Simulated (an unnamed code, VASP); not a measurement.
One calculation of TiCuF4, two programs

```
Ti Cu F
1.0
     5.18128    0.00000    0.00000
     0.00000    5.18128    0.00000
     0.00000    0.00000    3.85816
Ti Cu F
1 1 4
Direct
  0.50000 0.50000 0.00000
  0.00000 0.00000 0.00000
  0.26583 0.26583 0.80486
  0.73417 0.73417 0.80486
  0.26583 0.73417 0.19514
  0.73417 0.26583 0.19514
```

Alike in both runs: functional PBE; k mesh 4 × 4 × 4; occupations gaussian, width 0.1 eV; collinear spin.

The unnamed code relaxed the structure, and its values are those at the end. VASP's run is a single point on that final structure, the one shown.

|  | VASP | unnamed code |
| --- | --- | --- |
| version | VASP 6.6.1 | unnamed code |
| potentials or method | VASP PAW PBE potentials, release 64 (Ti_sv, Cu, F) | scalar-relativistic, plane waves, PAW |
| plane-wave cutoff (eV) | 600 | 420 |
| valence electrons in the cell | 51 | 59 |

```tsv
	VASP	unnamed code	unnamed code less VASP
gap on the k mesh at the Fermi level (eV)	none	none	-
pressure (GPa)	0.0	-0.1	-0.12
rms of the force components (eV/Å)	0.061	0.009	-0.0517
net moment per atom (μB)	0.16	0.16	0.000
size of the moment on the site where the two differ most (μB)	0.79	0.58	-0.215
```

Site moments also hang on the region over which each program counts them. A gap of «none» marks a metal or a gap that the smearing closes. VASP's potentials hold 51 valence electrons a cell and the unnamed code's 59, so a difference there can come from the potentials and not from the codes.

The k mesh is coarse, so the values compare programs but aren't converged.

Run times:

- unnamed code: 71 s of wall time on 1 thread of an Arm Neoverse V1, started by `dft run input.yaml --threads 1 --pin off --max-ram 2560MiB --backend cpu --events-out ev --progress --plain --runs-dir out`.

Each time is that of a single run on a shared host, so it is rough. The unnamed code's time covers its whole relaxation, of 4 steps. The unnamed code was a development build.
